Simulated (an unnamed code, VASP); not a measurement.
**Two plane-wave programs on Hf2N**

The input INCAR:

```
PREC = Accurate
ENCUT = 520
EDIFF = 1E-7
ISMEAR = 0
SIGMA = 0.15
LREAL = False
LASPH = True
NELM = 80
ALGO = Normal
ISIF = 2
LWAVE = False
LCHARG = True
GGA = CA
LELF = True
LVHAR = True
NBANDS = 34
```

KPOINTS

```
regular mesh
0
Gamma
  8 8 12
```

The input POSCAR:

```
Hf2N
1.0
    5.0683330392      0.0000000000      0.0000000000
    0.0000000000      5.2521585898      0.0000000000
    0.0000000000      0.0000000000      3.2005839592
Hf N
4 2
Direct
    0.2954034337      0.2954034337      0.0000000000
    0.7045965663      0.7045965663      0.0000000000
    0.7954034337      0.2045965663      0.5000000000
    0.2045965663      0.7954034337      0.5000000000
    0.0000000000      0.0000000000      0.0000000000
    0.5000000000      0.5000000000      0.5000000000
```

Input for the unnamed code:

```yaml
crystal:
  lattice:
    - [5.0683330392, 0.0, 0.0]
    - [0.0, 5.2521585898, 0.0]
    - [0.0, 0.0, 3.2005839592]
  atoms:
    - { symbol: Hf, position: [0.2954034337, 0.2954034337, 0.0] }
    - { symbol: Hf, position: [0.7045965663, 0.7045965663, 0.0] }
    - { symbol: Hf, position: [0.7954034337, 0.2045965663, 0.5] }
    - { symbol: Hf, position: [0.2045965663, 0.7954034337, 0.5] }
    - { symbol: "N", position: [0.0, 0.0, 0.0] }
    - { symbol: "N", position: [0.5, 0.5, 0.5] }
basis:
  ecutwfc: 520.0
kpoints:
  mp_grid: { grid: [8, 8, 12] }
hamiltonian:
  xc: lda
  pseudopotentials: { kind: paw, paw: { folder: soft_1 } }
scf:
  occupations: { method: gaussian, width: 0.15 }
output:
  forces: true
  stress: true
  eigenvalues: true
```

Change from the starting cell: mode 4 frozen in at +0.000 Å, normal strain along x -0.0350.

Alike in both runs: task single point; functional LDA; k mesh 8 × 8 × 12; occupations gaussian, width 0.15 eV; no spin polarisation.

```csv
,VASP,unnamed code
version,VASP 6.6.1,unnamed code
potentials or method,"VASP PAW LDA potentials, release 64 (Hf_pv, N), cutoff 520 eV","scalar-relativistic, plane waves, PAW"
valence electrons in the cell,50,114
```

The unnamed code gave:

* gap on the k mesh at the Fermi level (eV): none
* pressure (GPa): 8.3
* traceless stress, the component that is largest in VASP (GPa): 5.45
* rms of the force components (eV/Å): 0.072

Task: What did VASP give for the same quantities?

Result: gap on the k mesh at the Fermi level (eV): none; pressure (GPa): 8.3; traceless stress, the component that is largest in VASP (GPa): 5.52; rms of the force components (eV/Å): 0.072.

LDA's correlation is that of Perdew and Zunger in VASP and of Perdew and Wang (1992) in the unnamed code. Atom by atom the forces differ by 0.001 eV/Å (rms over components). A gap of «none» marks a metal or a gap that the smearing closes. VASP's potentials hold 50 valence electrons a cell and the unnamed code's 114, so a difference there can come from the potentials and not from the codes.

Spin-orbit coupling is off throughout.

Run times:

|  | unnamed code | VASP |
| --- | --- | --- |
| wall time | 48 s | not given |
| run on | 4 threads | 1 core |
| processor | Arm Neoverse N1 | Intel Xeon Platinum 8259CL (Skylake/Cascade Lake) |
| launch command | `dft run input.yaml --threads 4 --pin off --max-ram 8192MiB --backend cpu --events-out ev --progress --plain --runs-dir out` | `mpirun -np 1 vasp_std > vasp.out` |

Each run was timed once on a host shared with other jobs, which can slow it. A time includes anything else that the run computed. The unnamed code was a development build. These times show the scale of the cost.
